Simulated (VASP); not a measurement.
# MoS2 in VASP: notebook, part 2 of 2

VASP 6.6.1. Earlier steps stand in the parts before.

## (3) Single point, PBE+D3(BJ) (biaxial strain in the a-b plane: +1.0 %, then relaxed in part)

INCAR

```
PREC = Accurate
ENCUT = 520
EDIFF = 1E-6
ISMEAR = 0
SIGMA = 0.02
LREAL = F
LASPH = T
NELM = 60
ALGO = Normal
ISIF = 2
LWAVE = F
LCHARG = F
GGA = PE
IVDW = 12
NBANDS = 35
```

KPOINTS

```
regular mesh
0
Gamma
  12 12 4
```

POSCAR

```
MoS2
1.0
    3.1807787854      0.0000000000      0.0000000000
   -1.5903893927      2.7546352319      0.0000000000
    0.0000000000      0.0000000000     12.0499599489
Mo S
2 4
Direct
    0.6666666667      0.3333333333      0.2499596371
    0.3333333333      0.6666666667      0.7500403629
    0.3333333333      0.6666666667      0.3790286377
    0.6666666667      0.3333333333      0.8791086689
    0.3333333333      0.6666666667      0.1208913311
    0.6666666667      0.3333333333      0.6209713623
```

Potentials or basis: VASP PAW PBE potentials, release 64 (Mo_sv, S).

On the command line:

```bash
$ cat potpaw_PBE.64/Mo_sv/POTCAR potpaw_PBE.64/S/POTCAR > POTCAR
$ mpirun -np 1 vasp_std > vasp.out
```

OUTCAR:

```text
PREC = Accurate
   ENCUT = 520
   EDIFF = 1E-6
   ISMEAR = 0
   LREAL = F
   LASPH = T
   NELM = 60
   ISIF = 2
   GGA = PE
   IVDW = 12
 IVDW          = 12

 ion  position               nearest neighbor table
   1  0.667  0.333  0.250-   5 2.41   5 2.41   5 2.41   3 2.41   3 2.41   3 2.41
   2  0.333  0.667  0.750-   4 2.41   4 2.41   4 2.41   6 2.41   6 2.41   6 2.41
   3  0.333  0.667  0.379-   1 2.41   1 2.41   1 2.41
   4  0.667  0.333  0.879-   2 2.41   2 2.41   2 2.41
   5  0.333  0.667  0.121-   1 2.41   1 2.41   1 2.41
   6  0.667  0.333  0.621-   2 2.41   2 2.41   2 2.41

  LATTYP: Found a hexagonal cell.
 ALAT       =     3.1807787854
 C/A-ratio  =     3.7883678061

  Lattice vectors:

 A1 = (   3.1807787854,   0.0000000000,   0.0000000000)
 A2 = (  -1.5903893927,   2.7546352319,   0.0000000000)
 A3 = (   0.0000000000,   0.0000000000,  12.0499599489)

Analysis of symmetry for initial positions (statically):
=====================================================================
 Subroutine PRICEL returns:
 Original cell was already a primitive cell.

 Routine SETGRP: Setting up the symmetry group for a
 hexagonal supercell.

 Subroutine GETGRP returns: Found 12 space group operations
 (whereof 12 operations were pure point group operations)
 out of a pool of 24 trial point group operations.

The static configuration has the point symmetry D_3d.

Analysis of symmetry for dynamics (positions and initial velocities):
=====================================================================
 Subroutine PRICEL returns:
 Original cell was already a primitive cell.

 Routine SETGRP: Setting up the symmetry group for a
 hexagonal supercell.

 Subroutine GETGRP returns: Found 12 space group operations
 (whereof 12 operations were pure point group operations)
 out of a pool of 24 trial point group operations.

The dynamic configuration has the point symmetry D_3d.

 Subroutine INISYM returns: Found 12 space group operations
 (whereof 12 operations are pure point group operations),
 and found     1 'primitive' translations

[... 126 lines left out ...]
   LORBIT       =      0    0 simple, 1 ext, 2 COOP (PROOUT), +10 PAW based schemes
   GGA     = PE    functional components
   LHFCALC =     F    Hartree Fock is set to
   AEXX    =    0.0000 exact exchange contribution
   IVDW    =    12    specifies the selected vdW correction
   LEPSILON=     F    determine dielectric tensor
   LRPA    =     F    only Hartree local field effects (RPA)
 non-spin polarized calculation
 Gauss-broadening in eV      SIGMA  =   0.02
  energy-cutoff  :      520.00
  volume of cell :      105.58
 maximum number of plane-waves:      2880
   NGX = 11   NGY = 11   NGZ = 45

 number of electron      52.0000001 magnetization

 Free energy of the ion-electron system (eV)
  ---------------------------------------------------
  ext. energy  EPLUGINS =         0.00000000
  ---------------------------------------------------
  free energy    TOTEN  =       -43.57158698 eV

  energy without entropy =      -43.57158698  energy(sigma->0) =      -43.57158698

 E-fermi :   8.0517     XC(G=0): -10.9269

 val. band max:        7.8105004424   @ k =   0.0000   0.0000   0.0000
 cond. band min:       8.5881088186   @ k =   0.1667   0.1667   0.0000
 fundamental gap:      0.7776083762
 Fermi energy:         8.0517393967

 k-point     1 :       0.0000    0.0000    0.0000
  band No.  band energies     occupation
      1     -53.8261      2.00000
      2     -53.8261      2.00000
      3     -27.9687      2.00000
      4     -27.9686      2.00000
      5     -27.7662      2.00000
      6     -27.7662      2.00000
[... 901 lines left out ...]
     34      10.4393      0.00000
     35      14.7445      0.00000

 [... further k-points ...]

------------------------ aborting loop because EDIFF is reached ----------------------------------------

 Edisp (eV)   -2.58073

 E8    (eV) :    -1.0406

  FORCE on cell =-STRESS in cart. coord.  units (eV):
  Direction    XX          YY          ZZ          XY          YZ          ZX
  --------------------------------------------------------------------------------------
  -------------------------------------------------------------------------------------
  Total      -1.87506    -1.87506    -0.11484     0.00000     0.00000     0.00000
  in kB     -28.45401   -28.45401    -1.74273     0.00000     0.00000     0.00000
  external pressure =      -19.55 kB  Pullay stress =        0.00 kB

 VOLUME and BASIS-vectors are now :
 -----------------------------------------------------------------------------
  energy-cutoff  :      520.00
  volume of cell :      105.58
      direct lattice vectors                 reciprocal lattice vectors
     3.180778785  0.000000000  0.000000000     0.314388415  0.181512236  0.000000000
    -1.590389393  2.754635232  0.000000000     0.000000000  0.363024472  0.000000000
     0.000000000  0.000000000 12.049959949     0.000000000  0.000000000  0.082987828

 POSITION                                       TOTAL-FORCE (eV/Angst)
 -----------------------------------------------------------------------------------
      1.59039      0.91821      3.01200        -0.000000      0.000000      0.000363
     -0.00000      1.83642      9.03796        -0.000000     -0.000000     -0.000363
     -0.00000      1.83642      4.56728         0.000000      0.000000     -0.011680
      1.59039      0.91821     10.59322         0.000000      0.000000     -0.012449
     -0.00000      1.83642      1.45674        -0.000000      0.000000      0.012449
      1.59039      0.91821      7.48268         0.000000      0.000000      0.011680
 -----------------------------------------------------------------------------------
    total drift:                                0.000000     -0.000000     -0.000000

  FREE ENERGIE OF THE ION-ELECTRON SYSTEM (eV)
  ---------------------------------------------------
  free  energy   TOTEN  =       -46.1523130640 eV

  energy  without entropy=      -46.1523130640  energy(sigma->0) =      -46.15231306
```

It took 88 s on 1 thread of Intel Xeon 6975P-C (Granite Rapids), shared host; peak memory 0.35 GiB.

Results:

| Quantity | Value |
| --- | --- |
| Free energy | -46.1523 eV |
| Pressure | -2.0 GPa |
| Largest force | 0.012 eV/Å |
| Band gap on the k mesh | 0.78 eV (least direct gap 1.60 eV) |
| Dispersion energy per atom | -0.430 eV |

Forces in eV/Å, atoms in the order of the input:
```
Mo   0.000  0.000  0.000
Mo   0.000  0.000  0.000
S    0.000  0.000 -0.012
S    0.000  0.000 -0.012
S    0.000  0.000  0.012
S    0.000  0.000  0.012
```

Stress tensor (GPa, compression positive):
```
-2.85  0.00  0.00
 0.00 -2.85  0.00
 0.00  0.00 -0.17
```

Caveat: the cell differs from its parent crystal (biaxial strain in the a-b plane: +1.0 %, then relaxed in part).

## (4) Single point, PBE+D3(BJ) (biaxial strain in the a-b plane: +2.0 %)

INCAR

```
PREC = Accurate
ENCUT = 520
EDIFF = 1E-6
ISMEAR = 0
SIGMA = 0.02
LREAL = F
LASPH = T
NELM = 100
ALGO = Normal
ISIF = 2
LWAVE = F
LCHARG = T
GGA = PE
IVDW = 12
LELF = T
LVHAR = T
NBANDS = 35
```

KPOINTS is that of step 3.

Changes to POSCAR since step 3:

```diff
@@ -2,5 +2,5 @@
 1.0
-    3.1807787854      0.0000000000      0.0000000000
-   -1.5903893927      2.7546352319      0.0000000000
-    0.0000000000      0.0000000000     12.0499599489
+    3.2122716446      0.0000000000      0.0000000000
+   -1.6061358223      2.7819088481      0.0000000000
+    0.0000000000      0.0000000000     11.9487595944
 Mo S
```

On the command line:

```bash
$ cat potpaw_PBE.64/Mo_sv/POTCAR potpaw_PBE.64/S/POTCAR > POTCAR
$ mpirun -np 1 vasp_std > vasp.out
```

Wall time 96 s (1 thread of Intel Xeon 6975P-C (Granite Rapids), shared host); peak memory 0.36 GiB.

It converged, with:

```
Free energy                : -46.0991 eV
Pressure                   : -3.3 GPa
Largest force              : 0.029 eV/Å
Band gap on the k mesh     : 0.65 eV (least direct gap 1.49 eV)
Dispersion energy per atom : -0.425 eV
```

Forces in eV/Å, atoms in the order of the input:
```
Mo   0.000  0.000  0.000
Mo   0.000  0.000  0.000
S    0.000  0.000  0.029
S    0.000  0.000  0.028
S    0.000  0.000 -0.028
S    0.000  0.000 -0.029
```

Stress tensor (GPa, compression positive):
```
-5.24  0.00  0.00
 0.00 -5.24  0.00
 0.00  0.00  0.49
```

Levels at points of the mesh, in eV from the valence-band top:
| k point | band 23 | band 24 | band 25 | band 26 | band 27 | band 28 | band 29 | band 30 |
| --- | --- | --- | --- | --- | --- | --- | --- | --- |
| (0.00, 0.00, 0.00) | -2.45 | -1.16 | -1.01 | 0.00 | 1.79 | 1.79 | 1.82 | 1.82 |
| (0.50, 0.00, 0.00) | -2.12 | -1.85 | -1.63 | -1.40 | 1.23 | 1.29 | 1.67 | 1.91 |
| (0.00, 0.00, 0.50) | -2.49 | -2.49 | -0.22 | -0.22 | 1.79 | 1.79 | 1.79 | 1.79 |
| (0.50, 0.00, 0.50) | -1.99 | -1.99 | -1.50 | -1.50 | 1.26 | 1.26 | 1.80 | 1.80 |

Caveat: the cell differs from its parent crystal (biaxial strain in the a-b plane: +2.0 %); the stress differs along the axes, from -5 to 0 GPa.

## (5) Single point, PBE+D3(BJ) (biaxial strain in the a-b plane: +2.0 %, then relaxed in part)

INCAR

```
SYSTEM = MoS2
PREC = Accurate
ENCUT = 520
EDIFF = 1E-6
ISMEAR = 0
SIGMA = 0.02
LREAL = .FALSE.
LASPH = .TRUE.
NELM = 80
ALGO = Normal
ISIF = 2
LWAVE = .FALSE.
LCHARG = .FALSE.
GGA = PE
IVDW = 12
NBANDS = 35
```

KPOINTS

```
regular mesh
0
G
  12 12 4
  0 0 0
```

POSCAR

```
MoS2
1.0
    3.2122716446      0.0000000000      0.0000000000
   -1.6061358223      2.7819088481      0.0000000000
    0.0000000000      0.0000000000     12.0102482456
Mo S
2 4
Direct
    0.6666666667      0.3333333333      0.2500107565
    0.3333333333      0.6666666667      0.7499892435
    0.3333333333      0.6666666667      0.3786586737
    0.6666666667      0.3333333333      0.8786372439
    0.3333333333      0.6666666667      0.1213627561
    0.6666666667      0.3333333333      0.6213413263
```

On the command line:

```bash
$ cat potpaw_PBE.64/Mo_sv/POTCAR potpaw_PBE.64/S/POTCAR > POTCAR
$ mpirun -np 1 vasp_std > vasp.out
```

Wall time 93 s (1 thread of Intel Xeon 6975P-C (Granite Rapids), shared host); peak memory 0.35 GiB.

It converged, with:

```yaml
Free_energy: -46.0998 eV
Pressure: -3.6 GPa
Largest_force: 0.012 eV/Å
Band_gap_on_the_k_mesh: 0.69 eV (least direct gap 1.49 eV)
Dispersion_energy_per_atom: -0.423 eV
```

Forces in eV/Å, atoms in the order of the input:
```
Mo   0.000  0.000  0.000
Mo   0.000  0.000  0.000
S    0.000  0.000 -0.012
S    0.000  0.000 -0.012
S    0.000  0.000  0.012
S    0.000  0.000  0.012
```

Stress tensor (GPa, compression positive):
```
-5.38  0.00  0.00
 0.00 -5.38  0.00
 0.00  0.00 -0.17
```

Levels at points of the mesh, in eV from the valence-band top:
```tsv
k point	band 24	band 25	band 26	band 27	band 28	band 29
(0.00, 0.00, 0.00)	-1.14	-1.04	0.00	1.82	1.82	1.85
(0.50, 0.00, 0.00)	-1.82	-1.59	-1.38	1.26	1.32	1.70
(0.00, 0.00, 0.50)	-2.45	-0.23	-0.23	1.82	1.82	1.82
(0.50, 0.00, 0.50)	-1.95	-1.47	-1.47	1.29	1.29	1.83
```

Caveat: the cell differs from its parent crystal (biaxial strain in the a-b plane: +2.0 %, then relaxed in part); the stress differs along the axes, from -5 to -0 GPa.

## (6) Overview

```tsv
cell	gap on the mesh (eV)	pressure (GPa)	largest force (eV/Å)
a = 3.181, b = 3.181, c = 12.021 Å, angles 90.0, 90.0, 120.0°, 6 atoms, atomic positions A	0.76	-2.0	0.05
a = 3.181, b = 3.181, c = 12.050 Å, angles 90.0, 90.0, 120.0°, 6 atoms, atomic positions B	0.78	-2.0	0.01
a = 3.212, b = 3.212, c = 11.949 Å, angles 90.0, 90.0, 120.0°, 6 atoms, atomic positions B	0.65	-3.3	0.03
a = 3.212, b = 3.212, c = 12.010 Å, angles 90.0, 90.0, 120.0°, 6 atoms, atomic positions C	0.69	-3.6	0.01
```

Alike in all rows: task single point; level PBE+D3(BJ); potentials or basis VASP PAW PBE potentials, release 64 (Mo_sv, S); no spin polarisation; k mesh 12 × 12 × 4; cutoff (eV) 520; smearing gaussian 0.02 eV.

Caveats: the stress differs along the axes, from -5 to 0 GPa (at least some runs); the stress differs along the axes, from -5 to -0 GPa (at least some runs).

Total energies depend on the potentials used, so only differences within one code and one set of settings carry meaning.
